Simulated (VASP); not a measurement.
Runs of VASP 6.6.1 on C. The structure is that of space group Fd-3m (No. 227), or close to it. The cells are those of the table. 

| cell | gap on the mesh (eV) | pressure (GPa) |
| --- | --- | --- |
| a = 2.567 Å, angles 60.0°, 2 atoms | 4.20 | -23.7 |
| a = 2.543 Å, angles 60.0°, 2 atoms | (a) | -12.7 |
| a = 2.492 Å, angles 60.0°, 2 atoms | (c) | (b) |
| a = 2.467 Å, angles 60.0°, 2 atoms | 4.48 | 31.0 |

Alike in all rows: task single point; level r2SCAN; potentials or basis VASP PAW PBE potentials, release 64 (C); no spin polarisation; k mesh 14 × 14 × 14; cutoff (eV) 660; smearing fermi-dirac 0.03 eV.

Task: Estimate the missing entries.

Result: (a) 4.27; (b) 14.5; (c) 4.40.

Caveats: the PAW data sets were made with another functional, which shifts forces and pressure a little; the cell stands under tension (at least some runs); the cell stands under pressure (at least some runs).

A k mesh can miss the band edges.

Timing: 4 timed runs behind this (r2SCAN single point; inputs of 2 atoms) needed 46 to 60 s of wall time each, on one MPI rank of Intel Xeon Platinum 8375C (Ice Lake). Launch command: `mpirun -np 1 vasp_std > vasp.out`. The hosts were shared with other jobs, which can slow a run.
